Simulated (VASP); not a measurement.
Set up this calculation in VASP 6.6.1, as the native input.

```
Task                   : single point
Functional             : PBEsol
Potentials or basis    : VASP PAW PBE potentials, release 64 (Ba_sv, Ti_sv, O)
Cutoff                 : 600 eV
k mesh                 : 6 × 6 × 6
Occupations            : gaussian, width 0.1 eV
Spin                   : no spin polarisation
Dipole correction      : no
Further INCAR settings : ALGO = Normal; EDIFF = 1e-06; NBANDS = 28
```

The structure of BaTiO3 lies in POSCAR:

```
BaTiO3
1.0
    3.9855000000      0.0000000000      0.0000000000
    0.0000000000      2.8369000000      2.8451500000
    0.0000000000     -2.8369000000      2.8451500000
Ba Ti O
1 1 3
Direct
    0.0000000000      0.0000000000      0.0000000000
    0.5000000000      0.5124000000      0.5124000000
    0.5000000000      0.9918400000      0.5052400000
    0.5000000000      0.5052400000      0.9918400000
    0.0000000000      0.4874000000      0.4874000000
```

These files were run (other wordings do the same):

INCAR

```
SYSTEM = BaTiO3
ALGO     = Normal         ! electronic algorithm
EDIFF    = 1E-6           ! SCF threshold, eV
ENCUT    = 600            ! plane-wave cutoff, eV
GGA      = PS             ! functional
GGA_COMPAT= .FALSE.      
ISIF     = 2              ! what is computed and relaxed
ISMEAR   = 0              ! smearing method
LASPH    = .TRUE.         ! aspherical terms in the spheres
LCHARG   = .FALSE.        ! write CHGCAR
LREAL    = .FALSE.        ! projectors in reciprocal space
LWAVE    = .FALSE.        ! write WAVECAR
NBANDS   = 28             ! bands
NELM     = 120            ! most SCF steps
PREC     = Accurate       ! precision mode
SIGMA    = 0.1            ! smearing width, eV
```

KPOINTS

```
k-points
0
G
  6 6 6
  0 0 0
```

Potentials or basis: VASP PAW PBE potentials, release 64 (Ba_sv, Ti_sv, O).

Launch:

```console
$ cat potpaw_PBE.64/Ba_sv/POTCAR potpaw_PBE.64/Ti_sv/POTCAR potpaw_PBE.64/O/POTCAR > POTCAR
$ mpirun -np 1 vasp_std > vasp.out
```

Results of the run:

* Pressure: -2.3 GPa
* Largest force: 0.281 eV/Å
* Band gap on the k mesh: 1.80 eV (least direct gap 2.01 eV)

Caveat: the PAW data sets were made with another functional, which shifts forces and pressure a little; spin-orbit coupling is left out, which moves the levels of the heavy elements.

Run time: 82 s on 1 thread of Oxide Virtual Turin-like Processor, with other jobs on the host, peak memory 0.22 GiB.
